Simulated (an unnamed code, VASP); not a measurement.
## SnO2: VASP beside the unnamed code

```
Sn O
1.0
     3.21129    0.00000    0.00000
    -1.60565    2.78106    0.00000
     0.00000    0.00000   10.33668
Sn O
2 4
Direct
  0.93502 0.00000 0.50000
  0.06498 0.00000 0.00000
  0.60087 0.33333 0.40185
  0.73247 0.33333 0.09815
  0.26753 0.66667 0.59815
  0.39913 0.66667 0.90185
```

Change from the starting cell: mode 1 frozen in at -0.211 Å and mode 2 at +0.000 Å (largest displacements).

Alike in both runs: task single point; functional PBE; dispersion D3(BJ); k mesh 12 × 12 × 4; occupations gaussian, width 0.05 eV; no spin polarisation.

|  | VASP | unnamed code |
| --- | --- | --- |
| version | VASP 6.6.1 | unnamed code |
| potentials or method | VASP PAW PBE potentials, release 64 (Sn_d, O) | scalar-relativistic, plane waves, PAW |
| plane-wave cutoff (eV) | 520 | 520 |
| valence electrons in the cell | 52 | 52 |

The unnamed code gave:

```
gap on the k mesh at the Fermi level (eV)                     : 2.10
least direct gap on the mesh (eV)                             : 2.46
pressure (GPa)                                                : 0.0
traceless stress, the component that is largest in VASP (GPa) : -0.17
rms of the force components (eV/Å)                            : 0.014
```

**Question.** What did VASP give for the same quantities?

**Answer.** gap on the k mesh at the Fermi level (eV): 2.08; least direct gap on the mesh (eV): 2.44; pressure (GPa): 0.5; traceless stress, the component that is largest in VASP (GPa): -0.52; rms of the force components (eV/Å): 0.034.

Atom by atom the forces differ by 0.027 eV/Å (rms over components).

Run times:

|  | VASP | unnamed code |
| --- | --- | --- |
| wall time | not given | 42 s |
| run on | 1 core | 2 threads |
| processor | Intel Xeon Platinum 8488C (Sapphire Rapids) | Arm Neoverse N1 |
| launch command | `mpirun -np 1 vasp_std > vasp.out` | `dft run input.yaml --threads 2 --pin off --max-ram 4096MiB --backend cpu --events-out ev --progress --plain --runs-dir out` |

Each run was timed once on a host shared with other jobs, which can slow it. A run may also have computed things that aren't shown. The unnamed code was a development build. These times show the scale of the cost.
